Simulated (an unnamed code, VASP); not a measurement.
# TiAl3 in VASP and in the unnamed code

Contents of INCAR:

```
  PREC = Accurate
  ENCUT = 520
  EDIFF = 1E-6
  ISMEAR = 0
  SIGMA = 0.1
  LREAL = False
  LASPH = True
  NELM = 80
  ALGO = Normal
  ISIF = 2
  LWAVE = False
  LCHARG = False
  GGA = PS
  NBANDS = 18
```

File KPOINTS:

```
regular mesh
0
Gamma
  6 6 6
```

File POSCAR:

```
TiAl3
1.0
   -1.9111067700      1.9111067700      4.2806687900
    1.9111067700     -1.9111067700      4.2806687900
    1.9111067700      1.9111067700     -4.2806687900
Ti Al
1 3
Direct
    0.0000000000      0.0000000000      0.0000000000
    0.5000000000      0.5000000000      0.0000000000
    0.7500000000      0.2500000000      0.5000000000
    0.2500000000      0.7500000000      0.5000000000
```

Input for the unnamed code:

```yaml
crystal:
  lattice:
    - [-1.91110677, 1.91110677, 4.28066879]
    - [1.91110677, -1.91110677, 4.28066879]
    - [1.91110677, 1.91110677, -4.28066879]
  atoms:
    - { symbol: Ti, position: [0.0, 0.0, 0.0] }
    - { symbol: Al, position: [0.5, 0.5, 0.0] }
    - { symbol: Al, position: [0.75, 0.25, 0.5] }
    - { symbol: Al, position: [0.25, 0.75, 0.5] }
basis:
  ecutwfc: 420
kpoints:
  mp_grid: { grid: [6, 6, 6] }
hamiltonian:
  xc: pbesol
  pseudopotentials: { kind: paw, paw: { folder: soft_1 } }
scf:
  occupations: { method: gaussian, width: 0.1 }
output:
  forces: true
  stress: true
  eigenvalues: true
```

Alike in both runs: task single point; functional PBEsol; k mesh 6 × 6 × 6; occupations gaussian, width 0.1 eV; no spin polarisation.

```csv
,VASP,unnamed code
version,VASP 6.6.1,unnamed code
potentials or method,"VASP PAW PBE potentials, release 64 (Ti_sv, Al)","scalar-relativistic, plane waves, PAW"
plane-wave cutoff (eV),520,420
valence electrons in the cell,21,21
```

VASP gave:

- gap on the k mesh at the Fermi level (eV): none
- pressure (GPa): -0.4
- traceless stress, the component that is largest in VASP (GPa): 0.18

Estimate the unnamed code's values.

gap on the k mesh at the Fermi level (eV): none; pressure (GPa): -0.5; traceless stress, the component that is largest in VASP (GPa): 0.20.

VASP's potentials were made for PBE, not for PBEsol, and the unnamed code warns of the same on its side. A gap of «none» marks a metal or a gap that the smearing closes. With one functional, cell and mesh, what is left measures potentials, basis and numerics.

The k mesh is coarse, so the values compare programs but aren't converged.

Run times:

|  | VASP | unnamed code |
| --- | --- | --- |
| wall time | not given | 1.2 s |
| run on | 1 core | 5 threads |
| processor | Intel Xeon Platinum 8259CL (Skylake/Cascade Lake) | Intel Xeon at 2.3 GHz |
| launch command | `mpirun -np 1 vasp_std > vasp.out` | `dft run input.yaml --threads 5 --pin off --max-ram 6144MiB --backend cpu --events-out ev --progress --plain --runs-dir out` |

Each run was timed once on a host shared with other jobs, which can slow it. A time includes anything else that the run computed. The unnamed code was a development build. These times show the scale of the cost.
